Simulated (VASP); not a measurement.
# InAs in VASP: a series of runs

Runs on InAs. Level: PBE. Tasks: single point.

Everything below comes from runs of VASP 6.6.1. Logs are shortened: lines on timing, memory, paths and dates and some standing lists are left out, and cuts for length are marked.

### 1 The cell of the first run

The cell holds a slab with vacuum, 8 atoms: a = 4.375 Å, b = 6.187 Å, c = 22.562 Å, α = 90.00°, β = 90.00°, γ = 90.00°.

### 2 Single point, PBE

INCAR

```
SYSTEM = InAs
ALGO     = Normal         ! electronic algorithm
DIPOL    = 0.5 0.5 0.500
EDIFF    = 1E-6           ! SCF threshold, eV
ENCUT    = 520            ! plane-wave cutoff, eV
GGA      = PE             ! functional
IDIPOL   = 3            
ISIF     = 2              ! what is computed and relaxed
ISMEAR   = -1             ! smearing method
LASPH    = .TRUE.         ! aspherical terms in the spheres
LCHARG   = .TRUE.         ! write CHGCAR
LDIPOL   = .TRUE.       
LELF     = .TRUE.         ! ELF
LREAL    = .FALSE.        ! projectors in reciprocal space
LVACPOTAV= .TRUE.       
LVHAR    = .TRUE.       
LWAVE    = .FALSE.        ! write WAVECAR
NBANDS   = 46             ! bands
NELM     = 60             ! most SCF steps
PREC     = Accurate       ! precision mode
SIGMA    = 0.02           ! smearing width, eV
```

KPOINTS

```
k-points
0
G
  6 4 1
  0 0 0
```

POSCAR

```
InAs
1.0
    4.3748353788      0.0000000000      0.0000000000
    0.0000000000      6.1869515259      0.0000000000
    0.0000000000      0.0000000000     22.5623000000
In As
4 4
Direct
    0.0000000000      0.8287722982      0.3776947580
    0.5000000000      0.4000470234      0.4445497831
    0.0000000000      0.9000403013      0.5554501274
    0.5000000000      0.3287660015      0.6223049045
    0.5000000000      0.6220295283      0.3423548659
    0.0000000000      0.1491641340      0.4553130210
    0.5000000000      0.6491575505      0.5446874879
    0.0000000000      0.1220231628      0.6576450511
```

Potentials or basis: VASP PAW PBE potentials, release 64 (In_d, As).

Command:

```
> cat potpaw_PBE.64/In_d/POTCAR potpaw_PBE.64/As/POTCAR > POTCAR
> mpirun -np 1 vasp_std > vasp.out
```

OUTCAR:

```text
SYSTEM = InAs
   EDIFF = 1E-6
   ENCUT = 520
   GGA = PE
   ISIF = 2
   ISMEAR = -1
   LASPH = .TRUE.
   LREAL = .FALSE.
   NELM = 60
   PREC = Accurate

 ion  position               nearest neighbor table
   1  0.000  0.829  0.378-   6 2.65   5 2.66   5 2.66   2 3.75   2 3.75
   2  0.500  0.400  0.445-   5 2.68   6 2.69   6 2.69   7 2.73   1 3.75   1 3.75
   3  0.000  0.900  0.555-   8 2.68   7 2.69   7 2.69   6 2.73   4 3.75   4 3.75
   4  0.500  0.329  0.622-   7 2.65   8 2.66   8 2.66   3 3.75   3 3.75
   5  0.500  0.622  0.342-   1 2.66   1 2.66   2 2.68
   6  0.000  0.149  0.455-   1 2.65   2 2.69   2 2.69   3 2.73
   7  0.500  0.649  0.545-   4 2.65   3 2.69   3 2.69   2 2.73
   8  0.000  0.122  0.658-   4 2.66   4 2.66   3 2.68

  LATTYP: Found a simple orthorhombic cell.
 ALAT       =     4.3748353788
 B/A-ratio  =     1.4142135624
 C/A-ratio  =     5.1572911999

  Lattice vectors:

 A1 = (   4.3748353788,   0.0000000000,   0.0000000000)
 A2 = (   0.0000000000,   6.1869515259,   0.0000000000)
 A3 = (   0.0000000000,   0.0000000000,  22.5623000000)

Analysis of symmetry for initial positions (statically):
=====================================================================
 Subroutine PRICEL returns:
 Original cell was already a primitive cell.

 Routine SETGRP: Setting up the symmetry group for a
 simple orthorhombic supercell.

 Subroutine GETGRP returns: Found  2 space group operations
 (whereof  2 operations were pure point group operations)
 out of a pool of  8 trial point group operations.

The static configuration has the point symmetry C_1h.

Analysis of symmetry for dynamics (positions and initial velocities):
=====================================================================
 Subroutine PRICEL returns:
 Original cell was already a primitive cell.

 Routine SETGRP: Setting up the symmetry group for a
 simple orthorhombic supercell.

 Subroutine GETGRP returns: Found  2 space group operations
 (whereof  2 operations were pure point group operations)
 out of a pool of  8 trial point group operations.

The dynamic configuration has the point symmetry C_1h.

 Subroutine INISYM returns: Found  2 space group operations
 (whereof  2 operations are pure point group operations),
 and found     1 'primitive' translations

----------------------------------------------------------------------------------------

                                     Primitive cell

  volume of cell :     610.6914

  direct lattice vectors                    reciprocal lattice vectors
     4.374835379  0.000000000  0.000000000     0.228580030  0.000000000  0.000000000
     0.000000000  6.186951526  0.000000000     0.000000000  0.161630489  0.000000000
     0.000000000  0.000000000 22.562300000     0.000000000  0.000000000  0.044321723

  length of vectors
     4.374835379  6.186951526 22.562300000     0.228580030  0.161630489  0.044321723

  position of ions in fractional coordinates (direct lattice)
     0.000000000  0.828772298  0.377694758
     0.500000000  0.400047023  0.444549783
     0.000000000  0.900040301  0.555450127
     0.500000000  0.328766001  0.622304904
     0.500000000  0.622029528  0.342354866
     0.000000000  0.149164134  0.455313021
     0.500000000  0.649157550  0.544687488
     0.000000000  0.122023163  0.657645051

  ion indices of the primitive-cell ions
   primitive index   ion index
                 1           1
                 2           2
                 3           3
                 4           4
                 5           5
                 6           6
                 7           7
                 8           8

----------------------------------------------------------------------------------------

 KPOINTS: k-points

Automatic generation of k-mesh.
 Grid dimensions read from file:
 generate k-points for:    6    4    1

 Generating k-lattice:

  Cartesian coordinates                     Fractional coordinates (reciprocal lattice)
     0.038096672  0.000000000  0.000000000     0.166666667  0.000000000  0.000000000
     0.000000000  0.040407622  0.000000000     0.000000000  0.250000000  0.000000000
     0.000000000  0.000000000  0.044321723     0.000000000  0.000000000  1.000000000

  Length of vectors
     0.038096672  0.040407622  0.044321723

  Shift w.r.t. Gamma in fractional coordinates (k-lattice)
     0.000000000  0.000000000  0.000000000

 Subroutine IBZKPT returns following result:
 ===========================================

 Found     12 irreducible k-points:

 Following reciprocal coordinates:
            Coordinates               Weight
  0.000000  0.000000  0.000000      1.000000
  0.166667  0.000000  0.000000      2.000000
  0.333333  0.000000  0.000000      2.000000
  0.500000  0.000000  0.000000      1.000000
  0.000000  0.250000  0.000000      2.000000
  0.166667  0.250000  0.000000      4.000000
  0.333333  0.250000  0.000000      4.000000
  0.500000  0.250000  0.000000      2.000000
  0.000000  0.500000  0.000000      1.000000
  0.166667  0.500000  0.000000      2.000000
  0.333333  0.500000  0.000000      2.000000
  0.500000  0.500000  0.000000      1.000000
   k-points           NKPTS =     12   k-points in BZ     NKDIM =     12   number of bands    NBANDS=     46
   number of dos      NEDOS =    301   number of ions     NIONS =      8
   total plane-waves  NPLWV = 290304
   dimension x,y,z NGX =    36 NGY =   48 NGZ =  168
   dimension x,y,z NGXF=    72 NGYF=   96 NGZF=  336
   ions per type =               4   4
   NGX,Y,Z   is equivalent  to a cutoff of  13.68, 12.90, 12.38 a.u.
   NGXF,Y,Z  is equivalent  to a cutoff of  27.36, 25.80, 24.76 a.u.
 SYSTEM =  InAs
   PREC   = accura    normal or accurate (medium, high low for compatibility)
   ISTART =      0    job   : 0-new  1-cont  2-samecut
   ICHARG =      2    charge: 1-file 2-atom 10-const
   ISPIN  =      1    spin polarized calculation?
   LNONCOLLINEAR =      F non collinear calculations
   LSORBIT =      F    spin-orbit coupling
   LASPH  =      T    aspherical Exc in radial PAW
   ENCUT  =  520.0 eV  38.22 Ry    6.18 a.u.   8.13 11.50 41.95*2*pi/ulx,y,z
   NELM   =     60;   NELMIN=  2; NELMDL= -5     # of ELM steps
   EDIFF  = 0.1E-05   stopping-criterion for ELM
   LREAL  =      F    real-space projection
   EDIFFG = 0.1E-04   stopping-criterion for IOM
   NSW    =      0    number of steps for IOM
   IBRION =     -1    ionic relax: 0-MD 1-quasi-New 2-CG
   NFREE  =      0    steps in history (QN), initial steepest desc. (CG)
   ISIF   =      2    stress and relaxation
   ISYM   =      2    0-nonsym 1-usesym 2-fastsym
   POTIM  = 0.5000    time-step for ionic-motion
   TEBEG  =    0.0;   TEEND  =   0.0 temperature during run
   PSTRESS=    0.0 pullay stress
   NELECT =      72.0000    total number of electrons
   NUPDOWN=      -1.0000    fix difference up-down
   EMIN   =  10.00;   EMAX   =-10.00  energy-range for DOS
   EFERMI =   0.00;   METHOD = LEGACY
   ISMEAR =    -1;   SIGMA  =   0.02  broadening in eV -4-tet -1-fermi 0-gaus
   EFERMI_NEDOS =   21; number of points for ismear=-14 and -15
   IALGO  =     38    algorithm
   IMIX   =      4    mixing-type and parameters
     AMIX     =   0.40;   BMIX     =  1.00
     AMIX_MAG =   1.60;   BMIX_MAG =  1.00
  volume/ion in A,a.u.               =      76.34       515.14
  Fermi-wavevector in a.u.,A,eV,Ry     =   0.802746  1.516971  8.767620  0.644402
  Thomas-Fermi vector in A             =   1.910483
   LORBIT       =      0    0 simple, 1 ext, 2 COOP (PROOUT), +10 PAW based schemes
   GGA     = PE    functional components
   LHFCALC =     F    Hartree Fock is set to
   AEXX    =    0.0000 exact exchange contribution
   IVDW    =     0    specifies the selected vdW correction
   LEPSILON=     F    determine dielectric tensor
   LRPA    =     F    only Hartree local field effects (RPA)
 non-spin polarized calculation
  energy-cutoff  :      520.00
  volume of cell :      610.69
 maximum number of plane-waves:     16488
 NGX is ok and might be reduce to    36
   NGX = 17   NGY = 23   NGZ = 83

 dipolmoment           0.000000      0.000000      0.000000 electrons x Angstroem

 number of electron      72.0000001 magnetization

 dipolmoment           0.000000      0.000000     -0.000000 electrons x Angstroem

 Free energy of the ion-electron system (eV)
  ---------------------------------------------------
  ext. energy  EPLUGINS =         0.00000000
  ---------------------------------------------------
  free energy    TOTEN  =       -29.38753767 eV

  energy without entropy =      -29.38753767  energy(sigma->0) =      -29.38753767

 E-fermi :  -1.1300     XC(G=0):  -3.9992

 val. band max:       -1.5204003608   @ k =   0.0000   0.0000   0.0000
 cond. band min:      -0.7384203362   @ k =   0.0000   0.0000   0.0000
 fundamental gap:      0.7819800246
 Fermi energy:        -1.1300478109

 k-point     1 :       0.0000    0.0000    0.0000
  band No.  band energies     occupation
      1     -15.9485      2.00000
      2     -15.9429      2.00000
      3     -15.8546      2.00000
      4     -15.8389      2.00000
      5     -15.8114      2.00000
      6     -15.8012      2.00000
[... 38 lines left out ...]
     45       2.7686      0.00000
     46       2.8048      0.00000

 k-point     2 :       0.1667    0.0000    0.0000
  band No.  band energies     occupation
      1     -15.9456      2.00000
      2     -15.9390      2.00000
      3     -15.8529      2.00000
      4     -15.8405      2.00000
      5     -15.8100      2.00000
      6     -15.8078      2.00000
[... 38 lines left out ...]
     45       2.7193      0.00000
     46       2.9235      0.00000

 k-point     3 :       0.3333    0.0000    0.0000
  band No.  band energies     occupation
      1     -15.9414      2.00000
      2     -15.9341      2.00000
      3     -15.8494      2.00000
      4     -15.8477      2.00000
      5     -15.8273      2.00000
      6     -15.8267      2.00000
[... 430 lines left out ...]
     45       3.3671      0.00000
     46       3.3671      0.00000

 k-point    12 :       0.5000    0.5000    0.0000
  band No.  band energies     occupation
      1     -15.9204      2.00000
      2     -15.9204      2.00000
      3     -15.8496      2.00000
      4     -15.8496      2.00000
      5     -15.8275      2.00000
      6     -15.8275      2.00000
[... 38 lines left out ...]
     45       3.3215      0.00000
     46       3.3216      0.00000

------------------------ aborting loop because EDIFF is reached ----------------------------------------

  FORCE on cell =-STRESS in cart. coord.  units (eV):
  Direction    XX          YY          ZZ          XY          YZ          ZX
  --------------------------------------------------------------------------------------
  -------------------------------------------------------------------------------------
  Total       -2.0385157     -0.8310374      0.0568110      0.0000000      0.0001816      0.0000000
  in kB       -5.3481408     -2.1802653      0.1490464      0.0000000      0.0004764      0.0000000
  external PRESSURE =      -2.4597866 kB  Pullay stress =       0.0000000 kB

 VOLUME and BASIS-vectors are now :
 -----------------------------------------------------------------------------
  energy-cutoff  :      520.00
  volume of cell :      610.69
      direct lattice vectors                 reciprocal lattice vectors
     4.374835379  0.000000000  0.000000000     0.228580030  0.000000000  0.000000000
     0.000000000  6.186951526  0.000000000     0.000000000  0.161630489  0.000000000
     0.000000000  0.000000000 22.562300000     0.000000000  0.000000000  0.044321723

 POSITION                                       TOTAL-FORCE (eV/Angst)
 -----------------------------------------------------------------------------------
      0.00000      5.12757      8.52166         0.000000      0.004411      0.004053
      2.18742      2.47507     10.03007         0.000000     -0.001946      0.001215
      0.00000      5.56851     12.53223         0.000000     -0.001821     -0.001279
      2.18742      2.03406     14.04063         0.000000      0.004303     -0.003979
      2.18742      3.84847      7.72431         0.000000     -0.005468     -0.017853
      0.00000      0.92287     10.27291         0.000000      0.002883     -0.002269
      2.18742      4.01631     12.28940         0.000000      0.003073      0.002266
      0.00000      0.75495     14.83798         0.000000     -0.005434      0.017846
 -----------------------------------------------------------------------------------
    total drift:                                0.000000      0.000385      0.000010

  FREE ENERGIE OF THE ION-ELECTRON SYSTEM (eV)
  ---------------------------------------------------
  free  energy   TOTEN  =       -29.3875376702 eV

  energy  without entropy=      -29.3875376700  energy(sigma->0) =      -29.38753767

 vacuum level on the upper side and lower side of the slab         3.386         3.386
```

It took 5.8 min on 1 thread of AMD EPYC 9R45 (Zen 5), shared host; peak memory 0.7 GiB.

What came out:

| Property | Result |
| --- | --- |
| Free energy | -29.3875 eV |
| Largest force | 0.019 eV/Å |
| Band gap on the k mesh | 0.78 eV |

Forces on the atoms (eV/Å):
```
In   0.000  0.004  0.004
In   0.000 -0.002  0.001
In   0.000 -0.002 -0.001
In   0.000  0.004 -0.004
As   0.000 -0.005 -0.018
As   0.000  0.003 -0.002
As   0.000  0.003  0.002
As   0.000 -0.005  0.018
```

Caveat: semilocal functionals underestimate gaps, and a narrow one can read as zero; spin-orbit coupling is left out, which moves the levels of the heavy elements.

[end of part 1 of 2]
